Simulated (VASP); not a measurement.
Crystal: MgSiN.

```
Mg Si N
1.0
    -0.03713    3.09864   -0.00149
    -0.00637   -0.00186    3.89819
     6.23499   -0.07426   -0.01022
Mg Si N
2 2 2
Cartesian
  3.1349 -0.1569 0.1321
  -0.1009 -0.0956 0.0893
  1.5319 1.6139 1.7824
  4.7368 1.5121 1.9812
  1.4085 1.5672 -0.1383
  4.7956 1.5690 0.0229
```

```yaml
Program: VASP 6.6.1
Task: relaxation of cell and atoms
Functional: PBE
Potentials_or_basis: VASP PAW PBE potentials, release 64 (Mg, Si, N)
Cutoff: 600 eV
k_mesh: 8 × 6 × 4
Occupations: gaussian, width 0.2 eV
Spin: no spin polarisation
```

At the start: pressure -1.2 GPa; volume 12.55 Å³/atom.

**Question.** Where does the relaxation end?

**Answer.** Over 15 steps the energy falls by 133.3 meV/atom and the volume is 11.95 Å³/atom (-4.8 %); space group P1 (No. 1, to 0.1 Å) before, P4/mmm (No. 123, to 0.1 Å).

Step by step:
| step | energy change (eV) | largest force (eV/Å) | pressure (GPa) | volume (Å³) |
| --- | --- | --- | --- | --- |
| 1 | 0.0000 | 3.3790 | -1.25 | 75.30 |
| 2 | -0.6240 | 0.7351 | -2.29 | 74.20 |
| 3 | -0.6287 | 0.5286 | -1.57 | 73.87 |
| 4 | -0.6332 | 0.5930 | -1.91 | 74.00 |
| 5 | -0.7123 | 0.4088 | 0.01 | 72.30 |
| 6 | -0.7358 | 0.4381 | 2.12 | 70.83 |
| 7 | -0.7741 | 0.2777 | -0.13 | 71.92 |
| 8 | -0.7757 | 0.2407 | -0.63 | 72.19 |
| 9 | -0.7910 | 0.1520 | -0.19 | 71.91 |
| 10 | -0.7931 | 0.1608 | 0.09 | 71.75 |
| 11 | -0.7970 | 0.0667 | 0.01 | 71.78 |
| 12 | -0.7976 | 0.0652 | 0.00 | 71.79 |
| 13 | -0.7987 | 0.0505 | -0.04 | 71.80 |
| 14 | -0.7992 | 0.0391 | -0.09 | 71.80 |
| 15 | -0.7997 | 0.0240 | 0.11 | 71.68 |

Final structure:
```xyz
6
Lattice="-0.0005 3.0619 0.0003 -0.0005 0.0001 3.8238 6.1221 0.0002 0.0008" Properties=species:S:1:pos:R:3 pbc="T T T"
Mg    3.0599    3.0602    0.0028
Mg    6.1219    0.0027    0.0016
Si    1.5189    1.5297    1.9141
Si    4.6022    1.5317    1.9113
N     1.5282    1.5303    3.8242
N     4.5931    1.5321    3.8211
```

Time and hardware: the PBE cell relaxation behind this (6 atoms in its input) needed 13 min of wall time on one MPI rank of Intel Xeon Platinum 8375C (Ice Lake). The command was `mpirun -np 1 vasp_std > vasp.out`. The host was shared with other jobs.
